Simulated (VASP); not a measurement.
Here is a VASP 6.6.1 calculation.

The input INCAR:

```
  PREC = Accurate
  ENCUT = 520
  EDIFF = 1E-7
  ISMEAR = -1
  SIGMA = 0.05
  LREAL = False
  LASPH = True
  NELM = 60
  ALGO = Normal
  ISIF = 2
  LWAVE = False
  LCHARG = True
  GGA = CA
  LELF = True
  LVHAR = True
  NBANDS = 36
```

KPOINTS

```
Automatic mesh
0
Gamma
  8 8 3
```

Contents of POSCAR:

```
Ge
1.0
    4.0232197949      0.0000000000      0.0000000000
   -2.0116098974      3.4842105474      0.0000000000
    0.0000000000      0.0000000000     10.9195758440
Ge
4
Direct
    0.6666666667      0.3333333333      0.4148480000
    0.3333333333      0.6666666667      0.9148480000
    0.0000000000      0.0000000000      0.4774520000
    0.0000000000      0.0000000000      0.9774520000
```

Potentials or basis: VASP PAW LDA potentials, release 64 (Ge_d).

The run is started by

```sh
$ cat potpaw_LDA.64/Ge_d/POTCAR > POTCAR
$ mpirun -np 1 vasp_std > vasp.out
```

Problem. What does it give for the pressure?

Solution. -2.0 GPa.

Problem. Estimate the largest force.

Solution. 0.224 eV/Å.

Problem. What does it give for the band gap on the k mesh?

Solution. 0.68 eV (least direct gap 0.69 eV).

Stress tensor (GPa, compression positive):
```
-2.48  0.00  0.00
 0.00 -2.48  0.00
 0.00  0.00 -1.00
```

A k mesh can miss the band edges.

Timing: the LDA single point behind this (4 atoms in its input) needed 65 s (wall time) on one MPI rank of Intel Xeon 6975P-C (Granite Rapids). The host was shared with other jobs, which can slow a run.
